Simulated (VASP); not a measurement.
ZrH2Br: relaxation of cell and atoms with PBE

ZrH2Br:

```
CELL_PARAMETERS angstrom
3.51747 0.00000 0.00000
-1.75873 3.04621 0.00000
0.00000 0.00000 9.86300
ATOMIC_POSITIONS crystal
Zr 0.66667 0.33333 0.72236
Zr 0.33333 0.66667 0.22236
H 0.66667 0.33333 0.28483
H 0.00000 0.00000 0.72622
H 0.00000 0.00000 0.22622
H 0.33333 0.66667 0.78483
Br 0.66667 0.33333 0.00765
Br 0.33333 0.66667 0.50765
```

The cell was generated, and may not be a known phase.

```yaml
Program: VASP 6.6.1
Task: relaxation of cell and atoms
Functional: PBE
Potentials_or_basis: VASP PAW PBE potentials, release 64 (Zr_sv, H, Br)
Cutoff: 600 eV
k_mesh: 12 × 12 × 4
Occupations: gaussian, width 0.1 eV
Spin: no spin polarisation
Dipole_correction: no
Further_INCAR_settings: ALGO = Normal; EDIFF = 1e-06; IBRION = 2; EDIFFG = -0.01; NSW = 100; ISIF = 3
```

```json
{"Relaxed volume": "13.23 Å³/atom", "Relaxed cell": "a = 3.509 Å, b = 3.509 Å, c = 9.926 Å, α = 90.00°, β = 90.00°, γ = 120.00°", "Space group after relaxing (to 0.1 Å)": "P6_3mc (No. 186)", "Energy gained by relaxing": "0.7 meV/atom", "Ionic steps": "7", "Pressure after relaxing": "0.0 GPa", "Largest force after relaxing": "0.007 eV/Å", "Band gap on the k mesh": "zero (bands 21 and 22 overlap by 0.95 eV)"}
```

Forces in eV/Å, atoms in the order of the input:
```
Zr   0.000  0.000 -0.005
Zr   0.000  0.000 -0.005
H    0.000  0.000 -0.007
H    0.000  0.000  0.006
H    0.000  0.000  0.006
H    0.000  0.000 -0.007
Br   0.000  0.000  0.007
Br   0.000  0.000  0.007
```

Step by step:
```tsv
step	energy change (eV)	largest force (eV/Å)	pressure (GPa)	volume (Å³)
1	0.0000	0.0985	-0.04	105.68
2	-0.0049	0.0442	0.08	105.63
3	-0.0054	0.0228	0.14	105.61
4	-0.0056	0.0185	0.00	105.80
5	-0.0056	0.0174	-0.07	105.89
6	-0.0057	0.0141	-0.06	105.87
7	-0.0058	0.0066	-0.01	105.83
```

Final structure:
```yaml
crystal:
  lattice:
    - [3.50873, 0.00000, 0.00000]
    - [-1.75437, 3.03865, 0.00000]
    - [0.00000, 0.00000, 9.92590]
  atoms:
    - { symbol: Zr, position: [0.66667, 0.33333, 0.72375] }
    - { symbol: Zr, position: [0.33333, 0.66667, 0.22375] }
    - { symbol: H, position: [0.66667, 0.33333, 0.28424] }
    - { symbol: H, position: [0.00000, 0.00000, 0.72641] }
    - { symbol: H, position: [0.00000, 0.00000, 0.22641] }
    - { symbol: H, position: [0.33333, 0.66667, 0.78424] }
    - { symbol: Br, position: [0.66667, 0.33333, 0.00666] }
    - { symbol: Br, position: [0.33333, 0.66667, 0.50666] }
```

Levels at points of the mesh, in eV from the Fermi level:
| k point | band 18 | band 19 | band 20 | band 21 | band 22 | band 23 | band 24 | band 25 |
| --- | --- | --- | --- | --- | --- | --- | --- | --- |
| (0.00, 0.00, 0.00) | -3.27 | -1.19 | -0.93 | -0.57 | -0.57 | -0.43 | -0.43 | 1.11 |
| (0.50, 0.00, 0.00) | -4.31 | -4.29 | -4.00 | -0.23 | 0.13 | 0.62 | 1.84 | 2.29 |
| (0.00, 0.00, 0.50) | -3.37 | -1.06 | -1.06 | -0.51 | -0.51 | -0.51 | -0.51 | 1.25 |
| (0.50, 0.00, 0.50) | -4.53 | -4.16 | -4.16 | 0.36 | 0.36 | 1.18 | 1.18 | 1.74 |

It took 7.6 min on 1 thread of Intel(R) Xeon(R) Platinum 8488C (Sapphire Rapids), with other jobs on the host, peak memory 0.37 GiB.
